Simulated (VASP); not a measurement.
Crystal: Rb.

```xyz
1
Lattice="4.8541 0.0000 0.0000 -1.6180 4.5765 0.0000 -1.6180 -2.2882 3.9633" Properties=species:S:1:pos:R:3 pbc="T T T"
Rb    0.0000    0.0000    0.0000
```

```yaml
Program: VASP 6.6.1
Task: relaxation of volume and atoms at fixed shape
Functional: LDA
Potentials_or_basis: VASP PAW LDA potentials, release 64 (Rb_sv)
Cutoff: 500 eV
k_mesh: 5 × 5 × 5
Occupations: fermi-dirac, width 0.1 eV
Spin: no spin polarisation
```

At the start: pressure -0.4 GPa; volume 88.04 Å³/atom.

Task: Where does the relaxation end?

Result: Over 4 steps the energy falls by 14.1 meV/atom and the volume is 76.89 Å³/atom (-12.7 %); space group Im-3m (No. 229, to 0.1 Å) before and after.

The path:
| step | energy change (eV) | largest force (eV/Å) | pressure (GPa) | volume (Å³) |
| --- | --- | --- | --- | --- |
| 1 | 0.0000 | 0.0000 | -0.37 | 88.04 |
| 2 | -0.0055 | 0.0000 | -0.31 | 85.47 |
| 3 | -0.0137 | 0.0000 | -0.08 | 78.88 |
| 4 | -0.0141 | 0.0000 | 0.01 | 76.89 |

Final structure:
```xyz
1
Lattice="4.6398 0.0000 0.0000 -1.5466 4.3745 0.0000 -1.5466 -2.1872 3.7884" Properties=species:S:1:pos:R:3 pbc="T T T"
Rb   -1.5466    4.3745    0.0000
```

Cost: the LDA cell relaxation behind this needed 24 s on one MPI rank of Intel Xeon (Emerald Rapids). The command was `mpirun -np 1 vasp_std > vasp.out`. The host was shared with other jobs.
